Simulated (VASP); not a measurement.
Pd:

```
Pd
1.0
     0.00000    1.94650    1.94650
     1.94650    0.00000    1.94650
     1.94650    1.94650    0.00000
Pd
1
Cartesian
  0.0000 0.0000 0.0000
```

```yaml
Program: VASP 6.6.1
Task: relaxation of cell and atoms
Functional: LDA
Potentials_or_basis: VASP PAW LDA potentials, release 64 (Pd)
Cutoff: 500 eV
k_mesh: 18 × 18 × 18
Occupations: gaussian, width 0.1 eV
Spin: no spin polarisation
```

At the start: pressure -8.2 GPa; volume 14.75 Å³/atom.

**Question.** Where does the relaxation end?

**Answer.** Over 7 steps the energy falls by 15.8 meV/atom and the volume is 14.16 Å³/atom (-4.0 %); space group Fm-3m (No. 225, to 0.1 Å) before and after.

Step by step:
| step | energy change (eV) | largest force (eV/Å) | pressure (GPa) | volume (Å³) |
| --- | --- | --- | --- | --- |
| 1 | 0.0000 | 0.0000 | -8.23 | 14.75 |
| 2 | 0.0389 | 0.0000 | 19.48 | 13.19 |
| 3 | -0.0158 | 0.0000 | -0.19 | 14.17 |
| 4 | -0.0158 | 0.0000 | -0.02 | 14.16 |
| 5 | -0.0158 | 0.0000 | 0.16 | 14.15 |
| 6 | -0.0158 | 0.0000 | -0.22 | 14.18 |
| 7 | -0.0158 | 0.0000 | 0.00 | 14.16 |

Final structure:
```yaml
crystal:
  lattice:
    - [0.00000, 1.92029, 1.92029]
    - [1.92029, 0.00000, 1.92029]
    - [1.92029, 1.92029, 0.00000]
  atoms:
    - { symbol: Pd, position: [0.00000, 0.00000, 0.00000] }
```

Cost: the LDA cell relaxation behind this took 75 s on one MPI rank of Intel Xeon (Emerald Rapids). The command was `mpirun -np 1 vasp_std > vasp.out`. The host was shared with other jobs, which can slow a run.
